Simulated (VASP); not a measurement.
Set up this calculation in VASP 6.6.1, as the native input.

| Item | Value |
| --- | --- |
| Task | single point |
| Functional | PBE |
| Potentials or basis | VASP PAW PBE potentials, release 64 (Mn_pv, Sb) |
| Cutoff | 520 eV |
| k mesh | 12 × 12 × 12 |
| Occupations | gaussian, width 0.1 eV |
| Spin | no spin polarisation |
| Dipole correction | no |
| Further INCAR settings | ALGO = Normal; EDIFF = 1e-07; NBANDS = 16 |

The structure of MnSb lies in POSCAR:

```
MnSb
1.0
    3.1225304897      0.0000000000      0.0000000000
    0.0000000000      3.1225304897      0.0000000000
    0.0000000000      0.0000000000      3.1225304897
Mn Sb
1 1
Direct
    0.0000000000      0.0000000000      0.0000000000
    0.5000000000      0.5000000000      0.5000000000
```

The input as run:

INCAR

```
SYSTEM = MnSb
PREC = Accurate ; ENCUT = 520
EDIFF = 1E-7 ; ISMEAR = 0
SIGMA = 0.1 ; LREAL = .FALSE.
LASPH = .TRUE. ; NELM = 80
ALGO = Normal ; ISIF = 2
LWAVE = .FALSE. ; LCHARG = .FALSE.
GGA = PE ; NBANDS = 16
```

KPOINTS

```
regular mesh
0
G
  12 12 12
  0 0 0
```

Potentials or basis: VASP PAW PBE potentials, release 64 (Mn_pv, Sb).

Launch:

```bash
$ cat potpaw_PBE.64/Mn_pv/POTCAR potpaw_PBE.64/Sb/POTCAR > POTCAR
$ mpirun -np 1 vasp_std > vasp.out
```

It gave:

```
Pressure               : 5.7 GPa
Band gap on the k mesh : zero (bands 9 and 10 overlap by 0.77 eV)
```

Caveat: the cell stands under pressure; spin-orbit coupling is left out, which moves the levels of the heavy elements; the run has no spin polarisation.

Wall time 28 s on 1 thread of Intel(R) Xeon(R) Platinum 8259CL CPU @ 2.50GHz (Skylake/Cascade Lake), with other jobs on the host, peak memory 0.17 GiB.
